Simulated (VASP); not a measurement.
# Mn3Si (Fm-3m) in VASP: notebook

Mn3Si is run at these levels: LDA; tasks: single point.

Program: VASP 6.6.1. These are calculated values, not measurements. Logs are shortened: lines on timing, memory, paths and dates and some standing lists are left out, and cuts for length are marked.

**1. The cell of the first run**

It takes space group Fm-3m (No. 225, cubic). Conventional cell: a = 4.982 Å, b = 4.982 Å, c = 4.982 Å, α = 90.00°, β = 90.00°, γ = 90.00°. Within 2.9 Å of Mn (site symmetry m-3m) lie 8 Mn at 2.16 Å and 6 Si at 2.49 Å. Mn (site symmetry -43m) has 10 Mn at 2.16 to 2.49 Å and 4 Si at 2.16 Å within 2.9 Å. Within 2.9 Å of Si (site symmetry m-3m) lie 14 Mn at 2.16 to 2.49 Å.

**2. Single point, LDA (7.73 Å³/atom)**

File INCAR:

```
SYSTEM = Mn3Si
  ALGO = Normal
  EDIFF = 1E-7
  ENCUT = 520
  GGA = CA
  ISIF = 2
  ISMEAR = -1
  LASPH = .TRUE.
  LCHARG = .TRUE.
  LELF = .TRUE.
  LREAL = .FALSE.
  LVHAR = .TRUE.
  LWAVE = .FALSE.
  NBANDS = 30
  NELM = 80
  PREC = Accurate
  SIGMA = 0.05
```

File KPOINTS:

```
k-points
0
G
  10 10 10
  0 0 0
```

File POSCAR:

```
Mn3Si
1.0
    0.0000000000      2.4909547384      2.4909547384
    2.4909547384      0.0000000000      2.4909547384
    2.4909547384      2.4909547384      0.0000000000
Mn Si
3 1
Direct
    0.5000000000      0.5000000000      0.5000000000
    0.2500000000      0.2500000000      0.2500000000
    0.7500000000      0.7500000000      0.7500000000
    0.0000000000      0.0000000000      0.0000000000
```

Potentials or basis: VASP PAW LDA potentials, release 64 (Mn_pv, Si).

On the command line:

```bash
$ cat potpaw_LDA.64/Mn_pv/POTCAR potpaw_LDA.64/Si/POTCAR > POTCAR
$ mpirun -np 1 vasp_std > vasp.out
```

OUTCAR:

```text
SYSTEM = Mn3Si
   EDIFF = 1E-7
   ENCUT = 520
   GGA = CA
   ISIF = 2
   ISMEAR = -1
   LASPH = .TRUE.
   LREAL = .FALSE.
   NELM = 80
   PREC = Accurate

 ion  position               nearest neighbor table
   1  0.500  0.500  0.500-   2 2.16   2 2.16   2 2.16   2 2.16   3 2.16   3 2.16   3 2.16   3 2.16
                             4 2.49   4 2.49   4 2.49   4 2.49   4 2.49   4 2.49
   2  0.250  0.250  0.250-   4 2.16   4 2.16   4 2.16   1 2.16   4 2.16   1 2.16   1 2.16   1 2.16
                             3 2.49   3 2.49   3 2.49   3 2.49   3 2.49   3 2.49
   3  0.750  0.750  0.750-   1 2.16   1 2.16   1 2.16   1 2.16   4 2.16   4 2.16   4 2.16   4 2.16
                             2 2.49   2 2.49   2 2.49   2 2.49   2 2.49   2 2.49
   4  0.000  0.000  0.000-   3 2.16   3 2.16   3 2.16   2 2.16   3 2.16   2 2.16   2 2.16   2 2.16
                             1 2.49   1 2.49   1 2.49   1 2.49   1 2.49   1 2.49

  LATTYP: Found a face centered cubic cell.
 ALAT       =     4.9819094768

  Lattice vectors:

 A1 = (   0.0000000000,   2.4909547384,   2.4909547384)
 A2 = (   2.4909547384,   0.0000000000,   2.4909547384)
 A3 = (   2.4909547384,   2.4909547384,   0.0000000000)

Analysis of symmetry for initial positions (statically):
=====================================================================
 Subroutine PRICEL returns:
 Original cell was already a primitive cell.

 Routine SETGRP: Setting up the symmetry group for a
 face centered cubic supercell.

 Subroutine GETGRP returns: Found 48 space group operations
 (whereof 48 operations were pure point group operations)
 out of a pool of 48 trial point group operations.

The static configuration has the point symmetry O_h .

Analysis of symmetry for dynamics (positions and initial velocities):
=====================================================================
 Subroutine PRICEL returns:
 Original cell was already a primitive cell.

 Routine SETGRP: Setting up the symmetry group for a
 face centered cubic supercell.

 Subroutine GETGRP returns: Found 48 space group operations
 (whereof 48 operations were pure point group operations)
 out of a pool of 48 trial point group operations.

The dynamic configuration has the point symmetry O_h .

 Subroutine INISYM returns: Found 48 space group operations
 (whereof 48 operations are pure point group operations),
 and found     1 'primitive' translations

----------------------------------------------------------------------------------------

                                     Primitive cell

  volume of cell :      30.9120

  direct lattice vectors                    reciprocal lattice vectors
     0.000000000  2.490954738  2.490954738    -0.200726249  0.200726249  0.200726249
     2.490954738  0.000000000  2.490954738     0.200726249 -0.200726249  0.200726249
     2.490954738  2.490954738  0.000000000     0.200726249  0.200726249 -0.200726249

  length of vectors
     3.522741974  3.522741974  3.522741974     0.347668061  0.347668061  0.347668061

  position of ions in fractional coordinates (direct lattice)
     0.500000000  0.500000000  0.500000000
     0.250000000  0.250000000  0.250000000
     0.750000000  0.750000000  0.750000000
     0.000000000  0.000000000  0.000000000

  ion indices of the primitive-cell ions
   primitive index   ion index
                 1           1
                 2           2
                 3           3
                 4           4

----------------------------------------------------------------------------------------

 KPOINTS: k-points

Automatic generation of k-mesh.
 Grid dimensions read from file:
 generate k-points for:   10   10   10

 Generating k-lattice:

  Cartesian coordinates                     Fractional coordinates (reciprocal lattice)
    -0.020072625  0.020072625  0.020072625     0.100000000  0.000000000  0.000000000
     0.020072625 -0.020072625  0.020072625     0.000000000  0.100000000  0.000000000
     0.020072625  0.020072625 -0.020072625     0.000000000  0.000000000  0.100000000

  Length of vectors
     0.034766806  0.034766806  0.034766806

  Shift w.r.t. Gamma in fractional coordinates (k-lattice)
     0.000000000  0.000000000  0.000000000

 Subroutine IBZKPT returns following result:
 ===========================================

 Found     47 irreducible k-points:

 Following reciprocal coordinates:
            Coordinates               Weight
  0.000000  0.000000  0.000000      1.000000
  0.100000  0.000000  0.000000      8.000000
  0.200000  0.000000  0.000000      8.000000
  0.300000  0.000000  0.000000      8.000000
  0.400000  0.000000  0.000000      8.000000
  0.500000  0.000000  0.000000      4.000000
[... 16 lines left out ...]
  0.300000  0.300000  0.000000      6.000000
  0.400000  0.300000  0.000000     24.000000
 [... further k-points ...]
   k-points           NKPTS =     47   k-points in BZ     NKDIM =     47   number of bands    NBANDS=     30
   number of dos      NEDOS =    301   number of ions     NIONS =      4
   total plane-waves  NPLWV =  21952
   dimension x,y,z NGX =    28 NGY =   28 NGZ =   28
   dimension x,y,z NGXF=    56 NGYF=   56 NGZF=   56
   ions per type =               3   1
   NGX,Y,Z   is equivalent  to a cutoff of  13.21, 13.21, 13.21 a.u.
   NGXF,Y,Z  is equivalent  to a cutoff of  26.43, 26.43, 26.43 a.u.
 SYSTEM =  Mn3Si
   PREC   = accura    normal or accurate (medium, high low for compatibility)
   ISTART =      0    job   : 0-new  1-cont  2-samecut
   ICHARG =      2    charge: 1-file 2-atom 10-const
   ISPIN  =      1    spin polarized calculation?
   LNONCOLLINEAR =      F non collinear calculations
   LSORBIT =      F    spin-orbit coupling
   LASPH  =      T    aspherical Exc in radial PAW
   ENCUT  =  520.0 eV  38.22 Ry    6.18 a.u.   6.55  6.55  6.55*2*pi/ulx,y,z
   NELM   =     80;   NELMIN=  2; NELMDL= -5     # of ELM steps
   EDIFF  = 0.1E-06   stopping-criterion for ELM
   LREAL  =      F    real-space projection
   EDIFFG = 0.1E-05   stopping-criterion for IOM
   NSW    =      0    number of steps for IOM
   IBRION =     -1    ionic relax: 0-MD 1-quasi-New 2-CG
   NFREE  =      0    steps in history (QN), initial steepest desc. (CG)
   ISIF   =      2    stress and relaxation
   ISYM   =      2    0-nonsym 1-usesym 2-fastsym
   POTIM  = 0.5000    time-step for ionic-motion
   TEBEG  =    0.0;   TEEND  =   0.0 temperature during run
   PSTRESS=    0.0 pullay stress
   NELECT =      43.0000    total number of electrons
   NUPDOWN=      -1.0000    fix difference up-down
   EMIN   =  10.00;   EMAX   =-10.00  energy-range for DOS
   EFERMI =   0.00;   METHOD = LEGACY
   ISMEAR =    -1;   SIGMA  =   0.05  broadening in eV -4-tet -1-fermi 0-gaus
   EFERMI_NEDOS =   21; number of points for ismear=-14 and -15
   IALGO  =     38    algorithm
   IMIX   =      4    mixing-type and parameters
     AMIX     =   0.40;   BMIX     =  1.00
     AMIX_MAG =   1.60;   BMIX_MAG =  1.00
  volume/ion in A,a.u.               =       7.73        52.15
  Fermi-wavevector in a.u.,A,eV,Ry     =   1.827491  3.453456 45.439674  3.339722
  Thomas-Fermi vector in A             =   2.882581
   LORBIT       =      0    0 simple, 1 ext, 2 COOP (PROOUT), +10 PAW based schemes
   GGA     = CA    functional components
   LHFCALC =     F    Hartree Fock is set to
   AEXX    =    0.0000 exact exchange contribution
   IVDW    =     0    specifies the selected vdW correction
   LEPSILON=     F    determine dielectric tensor
   LRPA    =     F    only Hartree local field effects (RPA)
 non-spin polarized calculation
  energy-cutoff  :      520.00
  volume of cell :       30.91
 maximum number of plane-waves:       869
 NGX is ok and might be reduce to    28
   NGX = 13   NGY = 13   NGZ = 13

 number of electron      42.9999969 magnetization

 Free energy of the ion-electron system (eV)
  ---------------------------------------------------
  ext. energy  EPLUGINS =         0.00000000
  ---------------------------------------------------
  free energy    TOTEN  =       -33.78024243 eV

  energy without entropy =      -33.75184909  energy(sigma->0) =      -33.76604576

 E-fermi :  16.9371     XC(G=0): -15.8615

 val. band max:       16.9336242087   @ k =  -0.1000   0.1000   0.0000
 cond. band min:      16.9407683894   @ k =   0.4000   0.3000   0.0000
 fundamental gap:      0.0071441806
 Fermi energy:        16.9371357677

 k-point     1 :       0.0000    0.0000    0.0000
  band No.  band energies     occupation
      1     -31.7917      2.00000
      2     -31.7917      2.00000
      3     -31.7917      2.00000
      4     -30.8604      2.00000
      5     -30.8604      2.00000
      6     -30.8604      2.00000
[... 22 lines left out ...]
     29      25.3602      0.00000
     30      25.6239      0.00000

 k-point     2 :       0.1000    0.0000    0.0000
  band No.  band energies     occupation
      1     -31.8069      2.00000
      2     -31.8057      2.00000
      3     -31.8057      2.00000
      4     -30.8425      2.00000
      5     -30.8425      2.00000
      6     -30.8150      2.00000
[... 22 lines left out ...]
     29      24.9163      0.00000
     30      25.6339      0.00000

 k-point     3 :       0.2000    0.0000    0.0000
  band No.  band energies     occupation
      1     -31.8401      2.00000
      2     -31.8401      2.00000
      3     -31.8345      2.00000
      4     -30.7974      2.00000
      5     -30.7974      2.00000
      6     -30.7075      2.00000
[... 22 lines left out ...]
     29      24.6935      0.00000
     30      25.5601      0.00000

 k-point     4 :       0.3000    0.0000    0.0000
  band No.  band energies     occupation
      1     -31.8791      2.00000
      2     -31.8791      2.00000
      3     -31.8492      2.00000
      4     -30.7441      2.00000
      5     -30.7441      2.00000
      6     -30.6027      2.00000
[... 22 lines left out ...]
     29      24.8621      0.00000
     30      25.2534      0.00000

 k-point     5 :       0.4000    0.0000    0.0000
  band No.  band energies     occupation
      1     -31.9083      2.00000
      2     -31.9083      2.00000
      3     -31.8473      2.00000
      4     -30.7021      2.00000
      5     -30.7021      2.00000
      6     -30.6490      2.00000
[... 22 lines left out ...]
     29      24.8639      0.00000
     30      24.8639      0.00000
[... 526 lines left out ...]
     29      25.1120      0.00000
     30      27.2467      0.00000

 k-point    22 :      -0.2000    0.2000    0.0000
  band No.  band energies     occupation
      1     -31.8988      2.00000
      2     -31.8796      2.00000
      3     -31.8753      2.00000
      4     -30.7205      2.00000
      5     -30.6731      2.00000
      6     -30.5956      2.00000
[... 22 lines left out ...]
     29      24.8875      0.00000
     30      27.0339      0.00000

 k-point    23 :       0.3000    0.3000    0.0000
  band No.  band energies     occupation
      1     -31.9968      2.00000
      2     -31.9968      2.00000
      3     -31.7001      2.00000
      4     -30.7164      2.00000
      5     -30.6347      2.00000
      6     -30.6347      2.00000
[... 22 lines left out ...]
     29      25.8020      0.00000
     30      25.9392      0.00000

 k-point    24 :       0.4000    0.3000    0.0000
  band No.  band energies     occupation
      1     -32.0277      2.00000
      2     -32.0238      2.00000
      3     -31.6900      2.00000
      4     -30.8158      2.00000
      5     -30.5829      2.00000
      6     -30.5718      2.00000
[... 22 lines left out ...]
     29      25.7225      0.00000
     30      26.3361      0.00000

 [... further k-points ...]
[... 5 lines left out ...]
  --------------------------------------------------------------------------------------
  -------------------------------------------------------------------------------------
  Total       30.3732022     30.3732022     30.3732022     -0.0000000      0.0000000      0.0000000
  in kB     1574.2498443   1574.2498443   1574.2498443     -0.0000000      0.0000000      0.0000000
  external PRESSURE =    1574.2498443 kB  Pullay stress =       0.0000000 kB

 VOLUME and BASIS-vectors are now :
 -----------------------------------------------------------------------------
  energy-cutoff  :      520.00
  volume of cell :       30.91
      direct lattice vectors                 reciprocal lattice vectors
     0.000000000  2.490954738  2.490954738    -0.200726249  0.200726249  0.200726249
     2.490954738  0.000000000  2.490954738     0.200726249 -0.200726249  0.200726249
     2.490954738  2.490954738  0.000000000     0.200726249  0.200726249 -0.200726249

 POSITION                                       TOTAL-FORCE (eV/Angst)
 -----------------------------------------------------------------------------------
      2.49095      2.49095      2.49095        -0.000000     -0.000000      0.000000
      1.24548      1.24548      1.24548        -0.000000     -0.000000     -0.000000
      3.73643      3.73643      3.73643         0.000000      0.000000      0.000000
      0.00000      0.00000      0.00000        -0.000000      0.000000      0.000000
 -----------------------------------------------------------------------------------
    total drift:                                0.000000      0.000000      0.000000

  FREE ENERGIE OF THE ION-ELECTRON SYSTEM (eV)
  ---------------------------------------------------
  free  energy   TOTEN  =       -33.7802424277 eV

  energy  without entropy=      -33.7518490884  energy(sigma->0) =      -33.76604576
```

Run time: 48 s. Hardware: 1 thread of Intel Xeon Platinum 8488C (Sapphire Rapids), shared host; peak memory 0.16 GiB.

What came out:

```yaml
Free_energy: -33.7802 eV
Pressure: 157.4 GPa
Band_gap_on_the_k_mesh: zero (an odd number of electrons rules out a gap without spin polarisation)
```

Levels at points of the mesh, in eV from the Fermi level:
```tsv
k point	band 18	band 19	band 20	band 21	band 22	band 23	band 24	band 25
(0.00, 0.00, 0.00)	-3.36	0.48	0.48	0.48	0.72	0.72	1.74	1.74
(0.50, 0.00, 0.00)	-2.91	-1.69	-1.69	-1.24	0.60	0.60	0.91	0.91
(0.50, 0.50, 0.00)	-3.32	-2.50	-0.46	-0.46	0.33	0.47	0.56	1.30
```

Caveat: the cell stands under pressure; the run has no spin polarisation. Spin polarisation is off, so any magnetic state and its effect on volume and gap are missing.

[end of part 1 of 2]
